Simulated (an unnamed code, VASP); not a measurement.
# Mo in VASP and in the unnamed code

File INCAR:

```
  PREC = Accurate
  ENCUT = 520
  EDIFF = 1E-6
  ISMEAR = 0
  SIGMA = 0.1
  LREAL = False
  LASPH = True
  NELM = 80
  ALGO = Normal
  ISIF = 2
  LWAVE = False
  LCHARG = False
  NBANDS = 13
```

File KPOINTS:

```
Automatic mesh
0
Gamma
  8 8 8
```

POSCAR

```
Mo
1.0
   -1.5838089700      1.5838089700      1.5838089700
    1.5838089700     -1.5838089700      1.5838089700
    1.5838089700      1.5838089700     -1.5838089700
Mo
1
Direct
    0.0000000000      0.0000000000      0.0000000000
```

Input for the unnamed code:

```yaml
crystal:
  lattice:
    - [-1.58380897, 1.58380897, 1.58380897]
    - [1.58380897, -1.58380897, 1.58380897]
    - [1.58380897, 1.58380897, -1.58380897]
  atoms:
    - { symbol: Mo, position: [0.0, 0.0, 0.0] }
basis:
  ecutwfc: 420
kpoints:
  mp_grid: { grid: [8, 8, 8] }
hamiltonian:
  xc: lda
  pseudopotentials: { kind: paw, paw: { folder: soft_1 } }
scf:
  occupations: { method: gaussian, width: 0.1 }
output:
  forces: true
  stress: true
  eigenvalues: true
```

Alike in both runs: task single point; functional LDA; k mesh 8 × 8 × 8; occupations gaussian, width 0.1 eV; no spin polarisation.

```csv
,VASP,unnamed code
version,VASP 6.6.1,unnamed code
potentials or method,"VASP PAW LDA potentials, release 64 (Mo_sv), cutoff 520 eV","scalar-relativistic, plane waves, PAW"
valence electrons in the cell,14,14
```

The unnamed code gave:

| Item | Value |
| --- | --- |
| gap on the k mesh at the Fermi level (eV) | none |
| pressure (GPa) | -13.4 |

Question: Estimate VASP's values.

Answer: gap on the k mesh at the Fermi level (eV): none; pressure (GPa): -12.5.

LDA's correlation is that of Perdew and Zunger in VASP and of Perdew and Wang (1992) in the unnamed code. A gap of «none» marks a metal or a gap that the smearing closes.

How long it took:

- unnamed code: 0.37 s of wall time on 4 threads of an AMD EPYC 7R43 (Zen 3), started by `dft run input.yaml --threads 4 --pin off --max-ram 10240MiB --backend cpu --events-out ev --progress --plain --runs-dir out`.

Each run was timed once on a shared host, so it is rough. A run may also have computed things that aren't shown. The unnamed code was a development build. These times show the scale of the cost.
